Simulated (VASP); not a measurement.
# Zr9Se8S10 in VASP: single point with PBEsol

Aim: the single point of Zr9Se8S10 with PBEsol.

Program: VASP 6.6.1. These are calculated values, not measurements. Logs are shortened: lines on timing, memory, paths and dates and some standing lists are left out, and cuts for length are marked.

## 1. The cell of the first run

The cell holds a slab with vacuum, 27 atoms: a = 11.040 Å, b = 11.035 Å, c = 18.000 Å, α = 90.00°, β = 90.00°, γ = 120.02°.

## 2. Single point, PBEsol

File INCAR:

```
SYSTEM = Zr9Se8S10
ALGO = Normal
EDIFF = 1E-6
ENCUT = 400
GGA = PS
GGA_COMPAT = .False.
ISIF = 2
ISMEAR = -1
LASPH = .True.
LCHARG = .False.
LREAL = .False.
LWAVE = .False.
NBANDS = 127
NELM = 120
NELMDL = -8
PREC = Accurate
SIGMA = 0.05
```

File KPOINTS:

```
k-points
0
Gamma
  3 3 1
  0 0 0
```

File POSCAR:

```
Zr9Se8S10
1.0
   11.0396884269     -0.0008997552      0.0000000000
   -5.5206239244      9.5547877023      0.0000000000
    0.0000000000      0.0000000000     18.0000000000
Zr S Se
9 10 8
Direct
    0.0023280000      0.0014680000      0.5029310000
    0.9977130000      0.3319140000      0.5021540000
    0.9976270000      0.6654320000      0.5017860000
    0.3325850000      0.0015210000      0.5022150000
    0.3335150000      0.3300620000      0.5017490000
    0.3343820000      0.6686270000      0.5021530000
    0.6670120000      0.0004050000      0.5023990000
    0.6672630000      0.3348220000      0.5016550000
    0.6676900000      0.6654460000      0.5019770000
    0.1105840000      0.2227880000      0.5806630000
    0.1108520000      0.8880480000      0.5802920000
    0.4463080000      0.2213910000      0.5810900000
    0.4451020000      0.8909230000      0.5794270000
    0.7756740000      0.2207140000      0.5802720000
    0.7779560000      0.5560660000      0.5808690000
    0.7783030000      0.8895790000      0.5795880000
    0.2220690000      0.1112530000      0.4222360000
    0.5544770000      0.4439920000      0.4228310000
    0.8892070000      0.4444600000      0.4228590000
    0.1111800000      0.5557350000      0.5910720000
    0.4442310000      0.5547370000      0.5911640000
    0.2225350000      0.4438340000      0.4130420000
    0.2211950000      0.7775230000      0.4121220000
    0.5556310000      0.1128590000      0.4112260000
    0.5559060000      0.7764210000      0.4120590000
    0.8896450000      0.1110900000      0.4114570000
    0.8894400000      0.7788610000      0.4115870000
```

Potentials or basis: VASP PAW PBE potentials, release 64 (Zr_sv, S, Se).

Launch:

```
$ cat potpaw_PBE.64/Zr_sv/POTCAR potpaw_PBE.64/S/POTCAR potpaw_PBE.64/Se/POTCAR > POTCAR
$ mpirun -np 1 vasp_std > vasp.out
```

OUTCAR:

```text
SYSTEM = Zr9Se8S10
   EDIFF = 1E-6
   ENCUT = 400
   GGA = PS
   ISIF = 2
   ISMEAR = -1
   LASPH = .True.
   LREAL = .False.
   NELM = 120
   NELMDL = -8
   PREC = Accurate

 ion  position               nearest neighbor table
   1  0.002  0.001  0.503-  10 2.54  11 2.54  16 2.55  17 2.55  27 2.69  26 2.69   5 3.64   4 3.65
                             2 3.67   3 3.68   7 3.70   9 3.70
   2  0.998  0.332  0.502-  14 2.55  10 2.55  19 2.55  26 2.67  20 2.67  22 2.68   7 3.65   8 3.66
                             1 3.67   3 3.68   6 3.71   5 3.72
   3  0.998  0.665  0.502-  15 2.54  19 2.54  11 2.55  27 2.67  20 2.67  23 2.68   9 3.64   8 3.65
                             2 3.68   1 3.68   6 3.70   4 3.70
   4  0.333  0.002  0.502-  12 2.54  11 2.54  13 2.55  17 2.55  23 2.69  24 2.69   5 3.62   1 3.65
                             6 3.68   8 3.69   7 3.70   3 3.70
   5  0.334  0.330  0.502-  17 2.53  18 2.55  12 2.55  10 2.56  22 2.68  21 2.68   4 3.62   1 3.64
                             8 3.66   9 3.69   2 3.72   6 3.73
   6  0.334  0.669  0.502-  13 2.54  20 2.67  25 2.67  23 2.67  21 2.67  22 2.68   7 3.67   4 3.68
                             9 3.70   3 3.70   2 3.71   5 3.73
   7  0.667  0.000  0.502-  14 2.53  13 2.53  16 2.54  26 2.68  25 2.69  24 2.70   2 3.65   6 3.67
                             8 3.69   1 3.70   4 3.70   9 3.70
   8  0.667  0.335  0.502-  15 2.55  12 2.55  19 2.55  18 2.55  14 2.56  24 2.67   9 3.65   3 3.65
                             5 3.66   2 3.66   4 3.69   7 3.69
   9  0.668  0.665  0.502-  15 2.53  18 2.55  16 2.56  21 2.67  27 2.67  25 2.67   3 3.64   8 3.65
                             5 3.69   6 3.70   1 3.70   7 3.70
  10  0.111  0.223  0.581-   1 2.54   2 2.55   5 2.56
  11  0.111  0.888  0.580-   1 2.54   4 2.54   3 2.55
  12  0.446  0.221  0.581-   4 2.54   8 2.55   5 2.55
  13  0.445  0.891  0.579-   7 2.53   6 2.54   4 2.55
  14  0.776  0.221  0.580-   7 2.53   2 2.55   8 2.56
  15  0.778  0.556  0.581-   9 2.53   3 2.54   8 2.55
[... 10 lines left out ...]
  26  0.890  0.111  0.411-   2 2.67   7 2.68   1 2.69
  27  0.889  0.779  0.412-   3 2.67   9 2.67   1 2.69

  Warning from LATTYP: Monoclinic adjustment (A1->A3, A2->A1, A3->A2)!
  Warning from LATTYP: Got some problem with cell dimensions!
  Tried to take original basis but could not verify dimensions!
  LATTYP: Found a simple monoclinic cell.
 ALAT       =    11.0334422502
 B/A-ratio  =     1.6314038350
 C/A-ratio  =     1.0001413140
 COS(beta)  =    -0.4995044603

  Lattice vectors:

 A1 = (   5.5190645025,   9.5538879471,   0.0000000000)
 A2 = (   0.0000000000,   0.0000000000,  18.0000000000)
 A3 = (   5.5206239244,  -9.5547877023,   0.0000000000)

Analysis of symmetry for initial positions (statically):
=====================================================================
 Subroutine PRICEL returns:
 Original cell was already a primitive cell.

 Routine SETGRP: Setting up the symmetry group for a
 simple monoclinic supercell.

 Subroutine GETGRP returns: Found  1 space group operations
 (whereof  1 operations were pure point group operations)
 out of a pool of  4 trial point group operations.

The static configuration has the point symmetry C_1 .

Analysis of symmetry for dynamics (positions and initial velocities):
=====================================================================
 Subroutine PRICEL returns:
 Original cell was already a primitive cell.

 Routine SETGRP: Setting up the symmetry group for a
 simple monoclinic supercell.

 Subroutine GETGRP returns: Found  1 space group operations
 (whereof  1 operations were pure point group operations)
 out of a pool of  4 trial point group operations.

The dynamic configuration has the point symmetry C_1 .

 Subroutine INISYM returns: Found  1 space group operations
 (whereof  1 operations are pure point group operations),
 and found     1 'primitive' translations

----------------------------------------------------------------------------------------

                                     Primitive cell

  volume of cell :    1898.5844

  direct lattice vectors                    reciprocal lattice vectors
    11.039688427 -0.000899755  0.000000000     0.090586532  0.052339643  0.000000000
    -5.520623924  9.554787702  0.000000000     0.000008530  0.104664502  0.000000000
     0.000000000  0.000000000 18.000000000     0.000000000  0.000000000  0.055555556

  length of vectors
    11.039688464 11.035001430 18.000000000     0.104620065  0.104664502  0.055555556

  position of ions in fractional coordinates (direct lattice)
     0.002328000  0.001468000  0.502931000
     0.997713000  0.331914000  0.502154000
     0.997627000  0.665432000  0.501786000
     0.332585000  0.001521000  0.502215000
     0.333515000  0.330062000  0.501749000
     0.334382000  0.668627000  0.502153000
[... 19 lines left out ...]
     0.889645000  0.111090000  0.411457000
     0.889440000  0.778861000  0.411587000

  ion indices of the primitive-cell ions
   primitive index   ion index
                 1           1
                 2           2
                 3           3
                 4           4
                 5           5
                 6           6
[... 19 lines left out ...]
                26          26
                27          27

----------------------------------------------------------------------------------------

 KPOINTS: k-points

Automatic generation of k-mesh.
 Grid dimensions read from file:
 generate k-points for:    3    3    1

 Generating k-lattice:

  Cartesian coordinates                     Fractional coordinates (reciprocal lattice)
     0.030195511  0.017446548  0.000000000     0.333333333  0.000000000  0.000000000
     0.000002843  0.034888167  0.000000000    -0.000000000  0.333333333  0.000000000
     0.000000000  0.000000000  0.055555556     0.000000000  0.000000000  1.000000000

  Length of vectors
     0.034873355  0.034888167  0.055555556

  Shift w.r.t. Gamma in fractional coordinates (k-lattice)
     0.000000000  0.000000000  0.000000000

 Subroutine IBZKPT returns following result:
 ===========================================

 Found      5 irreducible k-points:

 Following reciprocal coordinates:
            Coordinates               Weight
  0.000000  0.000000  0.000000      1.000000
  0.333333  0.000000  0.000000      2.000000
  0.000000  0.333333  0.000000      2.000000
  0.333333  0.333333  0.000000      2.000000
 -0.333333  0.333333  0.000000      2.000000
   k-points           NKPTS =      5   k-points in BZ     NKDIM =      5   number of bands    NBANDS=    127
   number of dos      NEDOS =    301   number of ions     NIONS =     27
   total plane-waves  NPLWV = 622080
   dimension x,y,z NGX =    72 NGY =   72 NGZ =  120
   dimension x,y,z NGXF=   144 NGYF=  144 NGZF=  240
   ions per type =               9  10   8
   NGX,Y,Z   is equivalent  to a cutoff of  10.84, 10.85, 11.08 a.u.
   NGXF,Y,Z  is equivalent  to a cutoff of  21.68, 21.69, 22.17 a.u.
 SYSTEM =  Zr9Se8S10
   PREC   = accura    normal or accurate (medium, high low for compatibility)
   ISTART =      0    job   : 0-new  1-cont  2-samecut
   ICHARG =      2    charge: 1-file 2-atom 10-const
   ISPIN  =      1    spin polarized calculation?
   LNONCOLLINEAR =      F non collinear calculations
   LSORBIT =      F    spin-orbit coupling
   LASPH  =      T    aspherical Exc in radial PAW
   ENCUT  =  400.0 eV  29.40 Ry    5.42 a.u.  18.00 18.00 29.35*2*pi/ulx,y,z
   NELM   =    120;   NELMIN=  2; NELMDL= -8     # of ELM steps
   EDIFF  = 0.1E-05   stopping-criterion for ELM
   LREAL  =      F    real-space projection
   EDIFFG = 0.1E-04   stopping-criterion for IOM
   NSW    =      0    number of steps for IOM
   IBRION =     -1    ionic relax: 0-MD 1-quasi-New 2-CG
   NFREE  =      0    steps in history (QN), initial steepest desc. (CG)
   ISIF   =      2    stress and relaxation
   ISYM   =      2    0-nonsym 1-usesym 2-fastsym
   POTIM  = 0.5000    time-step for ionic-motion
   TEBEG  =    0.0;   TEEND  =   0.0 temperature during run
   PSTRESS=    0.0 pullay stress
   NELECT =     216.0000    total number of electrons
   NUPDOWN=      -1.0000    fix difference up-down
   EMIN   =  10.00;   EMAX   =-10.00  energy-range for DOS
   EFERMI =   0.00;   METHOD = LEGACY
   ISMEAR =    -1;   SIGMA  =   0.05  broadening in eV -4-tet -1-fermi 0-gaus
   EFERMI_NEDOS =   21; number of points for ismear=-14 and -15
   IALGO  =     38    algorithm
   IMIX   =      4    mixing-type and parameters
     AMIX     =   0.40;   BMIX     =  1.00
     AMIX_MAG =   1.60;   BMIX_MAG =  1.00
  volume/ion in A,a.u.               =      70.32       474.53
  Fermi-wavevector in a.u.,A,eV,Ry     =   0.793261  1.499046  8.561643  0.629263
  Thomas-Fermi vector in A             =   1.899162
   LORBIT       =      0    0 simple, 1 ext, 2 COOP (PROOUT), +10 PAW based schemes
   GGA     = PS    functional components
   LHFCALC =     F    Hartree Fock is set to
   AEXX    =    0.0000 exact exchange contribution
   IVDW    =     0    specifies the selected vdW correction
   LEPSILON=     F    determine dielectric tensor
   LRPA    =     F    only Hartree local field effects (RPA)
 non-spin polarized calculation
  energy-cutoff  :      400.00
  volume of cell :     1898.58
 maximum number of plane-waves:     34510
   NGX = 37   NGY = 35   NGZ = 59

 number of electron     215.9999996 magnetization

 Free energy of the ion-electron system (eV)
  ---------------------------------------------------
  ext. energy  EPLUGINS =         0.00000000
  ---------------------------------------------------
  free energy    TOTEN  =      -195.57574694 eV

  energy without entropy =     -195.57492393  energy(sigma->0) =     -195.57533544

 E-fermi :  -2.0707     XC(G=0):  -3.7672

 val. band max:       -2.3523327916   @ k =   0.0000   0.0000   0.0000
 cond. band min:      -1.7127699688   @ k =   0.0000   0.3333   0.0000
 fundamental gap:      0.6395628228
 Fermi energy:        -2.0707456465

 k-point     1 :       0.0000    0.0000    0.0000
  band No.  band energies     occupation
      1     -51.4497      2.00000
      2     -51.4351      2.00000
      3     -51.4234      2.00000
      4     -51.4182      2.00000
      5     -51.4031      2.00000
      6     -51.3986      2.00000
[... 112 lines left out ...]
    119      -0.3106      0.00000
    120       0.2949      0.00000

 k-point     2 :       0.3333    0.0000    0.0000
  band No.  band energies     occupation
      1     -51.4496      2.00000
      2     -51.4352      2.00000
      3     -51.4233      2.00000
      4     -51.4185      2.00000
      5     -51.4029      2.00000
      6     -51.3987      2.00000
[... 112 lines left out ...]
    119      -0.1489      0.00000
    120      -0.1357      0.00000

 k-point     3 :       0.0000    0.3333    0.0000
  band No.  band energies     occupation
      1     -51.4497      2.00000
      2     -51.4350      2.00000
      3     -51.4236      2.00000
      4     -51.4182      2.00000
      5     -51.4031      2.00000
      6     -51.3988      2.00000
[... 112 lines left out ...]
    119      -0.1470      0.00000
    120      -0.1327      0.00000

 k-point     4 :       0.3333    0.3333    0.0000
  band No.  band energies     occupation
      1     -51.4496      2.00000
      2     -51.4351      2.00000
      3     -51.4234      2.00000
      4     -51.4186      2.00000
      5     -51.4029      2.00000
      6     -51.3988      2.00000
[... 112 lines left out ...]
    119      -0.5507      0.00000
    120      -0.5452      0.00000

 k-point     5 :      -0.3333    0.3333    0.0000
  band No.  band energies     occupation
      1     -51.4496      2.00000
      2     -51.4352      2.00000
      3     -51.4232      2.00000
      4     -51.4186      2.00000
      5     -51.4030      2.00000
      6     -51.3987      2.00000
[... 112 lines left out ...]
    119      -0.1463      0.00000
    120      -0.1360      0.00000
 [bands above 120 left out]

------------------------ aborting loop because EDIFF is reached ----------------------------------------

  FORCE on cell =-STRESS in cart. coord.  units (eV):
  Direction    XX          YY          ZZ          XY          YZ          ZX
  --------------------------------------------------------------------------------------
  -------------------------------------------------------------------------------------
  Total        0.2434177      0.4858676      0.3994443      0.0319610      0.0684935     -0.0374247
  in kB        0.2054153      0.4100139      0.3370831      0.0269712      0.0578003     -0.0315819
  external PRESSURE =       0.3175041 kB  Pullay stress =       0.0000000 kB

 VOLUME and BASIS-vectors are now :
 -----------------------------------------------------------------------------
  energy-cutoff  :      400.00
  volume of cell :     1898.58
      direct lattice vectors                 reciprocal lattice vectors
    11.039688427 -0.000899755  0.000000000     0.090586532  0.052339643  0.000000000
    -5.520623924  9.554787702  0.000000000     0.000008530  0.104664502  0.000000000
     0.000000000  0.000000000 18.000000000     0.000000000  0.000000000  0.055555556

 POSITION                                       TOTAL-FORCE (eV/Angst)
 -----------------------------------------------------------------------------------
      0.01760      0.01402      9.05276        -0.000471      0.005964      0.013253
      9.18207      3.17047      9.03877        -0.002319     -0.000316     -0.002070
      7.33989      6.35716      9.03215        -0.003448      0.001439     -0.007348
      3.66324      0.01423      9.03987        -0.009119      0.003139      0.007844
      1.85975      3.15337      9.03148        -0.003769     -0.005197     -0.007602
      0.00023      6.38829      9.03875         0.005311      0.000282     -0.005004
[... 19 lines left out ...]
      9.20812      1.06064      7.40623         0.002368      0.003890     -0.033148
      5.51934      7.44105      7.40857         0.003872     -0.013449     -0.025262
 -----------------------------------------------------------------------------------
    total drift:                                0.000140      0.000159     -0.000571

  FREE ENERGIE OF THE ION-ELECTRON SYSTEM (eV)
  ---------------------------------------------------
  free  energy   TOTEN  =      -195.5757469416 eV

  energy  without entropy=     -195.5749239338  energy(sigma->0) =     -195.57533544
```

Run time: 1.6 h. Hardware: 1 thread of Intel Xeon 8259CL, shared host; peak memory 1.4 GiB.

Results:

* Free energy: -195.5757 eV
* Largest force: 0.043 eV/Å
* Band gap on the k mesh: 0.64 eV (least direct gap 0.74 eV)

Forces in eV/Å, atoms in the order of the input:
```
Zr   0.000  0.006  0.013
Zr  -0.002  0.000 -0.002
Zr  -0.003  0.001 -0.007
Zr  -0.009  0.003  0.008
Zr  -0.004 -0.005 -0.008
Zr   0.005  0.000 -0.005
Zr   0.006 -0.011  0.019
Zr   0.000  0.018 -0.002
Zr  -0.001 -0.004 -0.002
S   -0.003 -0.015  0.024
S   -0.008  0.003  0.022
S    0.002 -0.004  0.025
S   -0.001  0.015  0.027
S    0.001 -0.008  0.029
S    0.000  0.000  0.031
S    0.005  0.003  0.021
S    0.013  0.006 -0.016
S   -0.009  0.000 -0.021
S    0.006 -0.006 -0.025
Se   0.002  0.006  0.038
Se  -0.006  0.016  0.039
Se   0.007  0.008 -0.039
Se   0.002 -0.013 -0.033
Se  -0.003  0.001 -0.042
Se  -0.005 -0.011 -0.037
Se   0.002  0.004 -0.033
Se   0.004 -0.013 -0.025
```

Caveat: there is no dipole correction, which matters where the two faces differ; semilocal functionals underestimate gaps, and a narrow one can read as zero; the PAW data sets were made with another functional, which shifts forces and pressure a little.
